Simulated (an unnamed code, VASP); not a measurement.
**Two plane-wave programs on GaGe**

```
CELL_PARAMETERS angstrom
0.00000 2.95468 2.95468
2.95468 0.00000 2.95468
2.95468 2.95468 0.00000
ATOMIC_POSITIONS crystal
Ge 0.00000 0.00000 0.00000
Ga 0.25000 0.25000 0.25000
```

Alike in both runs: task single point; functional HSE06; k mesh 6 × 6 × 6; occupations fermi-dirac, width 0.05 eV; no spin polarisation.

|  | VASP | unnamed code |
| --- | --- | --- |
| version | VASP 6.6.1 | unnamed code |
| potentials or method | VASP PAW PBE potentials, release 64 (Ge_d, Ga_d) | unnamed-code PAW |
| plane-wave cutoff (eV) | 520 | 420 |
| valence electrons in the cell | 27 | 27 |

VASP gave:

| Item | Value |
| --- | --- |
| gap on the k mesh at the Fermi level (eV) | none |
| pressure (GPa) | -3.7 |

Question: What did the unnamed code give for the same quantities?

Answer: gap on the k mesh at the Fermi level (eV): none; pressure (GPa): -3.8.

A gap of «none» marks a metal or a gap that the smearing closes. With one functional, cell and mesh, what is left measures potentials, basis and numerics.

How long it took:

- unnamed code: 29 s of wall time on 1 NVIDIA H100 GPU, with 2 threads of an AMD EPYC 7R13 (Zen 3).

Each run was timed once on a shared host, so it is rough. A run may also have computed things that aren't shown. The unnamed code was a development build.
